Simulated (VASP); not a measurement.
TePtW5, 7 atoms in the cell. It takes space group F-43m (No. 216, cubic). Conventional cell: a = 8.988 Å, b = 8.988 Å, c = 8.988 Å, α = 90.00°, β = 90.00°, γ = 90.00°. Within 5.0 Å of Te (site symmetry -43m) lie 16 W at 3.82 to 3.89 Å and 4 Pt at 3.89 Å. Pt (site symmetry -43m) has 18 W at 3.68 to 4.49 Å and 4 Te at 3.89 Å within 4.8 Å. W (site symmetry 3m) has 4 W at 2.38 to 2.47 Å within 3.1 Å. Within 3.1 Å of W (site symmetry -43m) lie 4 W at 2.38 Å. The cell was generated, and may not be a known phase.

```yaml
Program: VASP 6.6.1
Task: single point
Functional: PBE
Potentials_or_basis: VASP PAW PBE potentials, release 64 (Te, Pt, W_sv)
Cutoff: 500 eV
k_mesh: 3 × 3 × 3
Occupations: gaussian, width 0.2 eV
Spin: no spin polarisation
Dipole_correction: no
Further_INCAR_settings: ALGO = Normal; EDIFF = 1e-06; NBANDS = 52
```

Potentials or basis: VASP PAW PBE potentials, release 64 (Te, Pt, W_sv).

Launch:

```console
$ cat potpaw_PBE.64/Te/POTCAR potpaw_PBE.64/Pt/POTCAR potpaw_PBE.64/W_sv/POTCAR > POTCAR
$ mpirun -np 1 vasp_std > vasp.out
```

Hardware: 1 thread of Intel(R) Xeon(R) Processor (Emerald Rapids) (shared host).

Question: How long does it take, and how much memory?

Answer: Run time: 76 s on 1 thread of Intel(R) Xeon(R) Processor (Emerald Rapids) (shared host), peak memory 0.32 GiB. Counts: scf iterations 17, k points 4.
